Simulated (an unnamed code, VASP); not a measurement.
**MoS: VASP beside the unnamed code**

POSCAR

```
MoS
1.0
    3.8118696859      0.0000000000      0.0000000000
   -1.9059348429      3.3011759839      0.0000000000
    0.0000000000      0.0000000000      6.6429060378
Mo S
2 2
Direct
    0.0000000000      0.0000000000      0.0000000000
    0.0000000000      0.0000000000      0.5000000000
    0.3333333333      0.6666666667      0.2500000000
    0.6666666667      0.3333333333      0.7500000000
```

File INCAR.step1:

```
PREC = Accurate ; ENCUT = 520
ISMEAR = 0 ; SIGMA = 0.1
LREAL = False ; LASPH = True
NELM = 150 ; ISPIN = 2
MAGMOM = 0.5 0.5 0 0 ; LMAXMIX = 4
LDAU = True ; LDAUTYPE = 2
LDAUL = 2 -1 ; LDAUU = 4.38 0
LDAUJ = 0 0 ; NBANDS = 32
GGA = PE ; ALGO = Normal
EDIFF = 1E-4 ; LWAVE = True
LCHARG = False
```

Contents of INCAR.step2:

```
PREC = Accurate ; ENCUT = 520
EDIFF = 1E-7 ; ISMEAR = 0
SIGMA = 0.1 ; LREAL = False
LASPH = True ; NELM = 150
ALGO = Normal ; ISIF = 2
LWAVE = False ; LCHARG = True
ISPIN = 2 ; MAGMOM = 0.5 0.5 0 0
LORBIT = 11 ; LMAXMIX = 4
LDAU = True ; LDAUTYPE = 2
LDAUL = 2 -1 ; LDAUU = 4.38 0
LDAUJ = 0 0 ; LDAUPRINT = 1
METAGGA = R2SCAN ; LMIXTAU = True
LELF = True ; LVHAR = True
NBANDS = 32 ; ISTART = 1
```

KPOINTS

```
Automatic mesh
0
Gamma
  12 12 6
```

Input for the unnamed code:

```yaml
crystal:
  lattice:
    - [3.8118696859, 0.0, 0.0]
    - [-1.9059348429, 3.3011759839, 0.0]
    - [0.0, 0.0, 6.6429060378]
  atoms:
    - { symbol: Mo, position: [0.0, 0.0, 0.0], spin: 0.5 }
    - { symbol: Mo, position: [0.0, 0.0, 0.5], spin: 0.5 }
    - { symbol: S, position: [0.3333333333, 0.6666666667, 0.25] }
    - { symbol: S, position: [0.6666666667, 0.3333333333, 0.75] }
basis:
  ecutwfc: 500
kpoints:
  mp_grid: { grid: [12, 12, 6] }
hamiltonian:
  xc: r2scan
  hubbard: { sites: [{ species: Mo, l: d, u_eff: 4.38 }] }
scf:
  occupations: { method: gaussian, width: 0.1 }
output:
  forces: true
  stress: true
  eigenvalues: true
  populations: true
magnetization:
  spin_polarized: true
```

Alike in both runs: task single point; functional r2SCAN; k mesh 12 × 12 × 6; occupations gaussian, width 0.1 eV; collinear spin; Hubbard terms Mo d U = 4.38 eV.

```csv
,VASP,unnamed code
version,VASP 6.6.1,unnamed code
potentials or method,"VASP PAW PBE potentials, release 64 (Mo_sv, S)","scalar-relativistic, plane waves, PAW"
plane-wave cutoff (eV),520,500
valence electrons in the cell,40,40
```

|  | VASP | unnamed code | unnamed code less VASP |
| --- | --- | --- | --- |
| gap on the k mesh at the Fermi level (eV) | none | none | - |
| pressure (GPa) | -1.2 | 0.0 | +1.22 |
| traceless stress, the component that is largest in VASP (GPa) | 0.10 | 0.00 | -0.097 |
| net moment per atom (μB) | 2.00 | 2.00 | 0.000 |
| size of the moment on the site where the two differ most (μB) | 3.65 | 3.30 | -0.347 |

VASP's potentials were made for PBE, not for r2SCAN. Site moments also hang on the region over which each program counts them. The programs project onto different local orbitals, so the same U acts differently, and such runs can settle in different states. A gap of «none» marks a metal or a gap that the smearing closes. The unnamed code's warnings: filled band counts differ across k points, look outside group, minimisation memory short, stability check not made.

Run times:

|  | VASP | unnamed code |
| --- | --- | --- |
| wall time | not given | 278 s |
| run on | 1 core | 1 thread |
| processor | virtual AMD Turin | Intel Xeon at 2.5 GHz (Skylake/Cascade Lake) |
| launch command | `mpirun -np 1 vasp_std > vasp.out` | `dft run input.yaml --threads 1 --pin off --max-ram 2560MiB --backend cpu --events-out ev --progress --plain --runs-dir out` |

Each run was timed once on a host shared with other jobs, which can slow it. A run may also have computed things that aren't shown. The unnamed code was a development build.
